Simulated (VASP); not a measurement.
Input of a VASP 6.6.1 run:

INCAR

```
SYSTEM = CdSe
PREC = Accurate
ENCUT = 400
EDIFF = 1E-6
ISMEAR = -1
SIGMA = 0.05
LREAL = .FALSE.
LASPH = .TRUE.
NELM = 120
ALGO = Normal
ISIF = 2
LWAVE = .FALSE.
LCHARG = .FALSE.
GGA = PS
NBANDS = 36
GGA_COMPAT = .FALSE.
```

The input KPOINTS:

```
Automatic mesh
0
G
  6 6 3
  0 0 0
```

File POSCAR:

```
CdSe
1.0
    3.0400000000     -3.0400000000      0.0000000000
    0.0000000000      3.0400000000     -3.0400000000
    6.0800000000      6.0800000000      6.0800000000
Cd Se
3 3
Direct
    0.0000000000      0.0000000000      0.0000000000
    0.3333330000      0.6666670000      0.3333330000
    0.6666670000      0.3333330000      0.6666670000
    0.0000000000      0.0000000000      0.2500000000
    0.3333330000      0.6666670000      0.5833330000
    0.6666670000      0.3333330000      0.9166670000
```

Potentials or basis: VASP PAW PBE potentials, release 64 (Cd, Se).

Launch:

```bash
$ cat potpaw_PBE.64/Cd/POTCAR potpaw_PBE.64/Se/POTCAR > POTCAR
$ mpirun -np 1 vasp_std > vasp.out
```

Estimate the band gap on the k mesh.

0.48 eV.

What does it give for the pressure?

0.0 GPa.

Caveat: semilocal functionals underestimate gaps, and a narrow one can read as zero; the PAW data sets were made with another functional, which shifts forces and pressure a little.

Timing: the PBEsol single point behind this (6 atoms in its input) took 2 min of wall time on one MPI rank of Intel Xeon 8481C. The host was shared with other jobs.
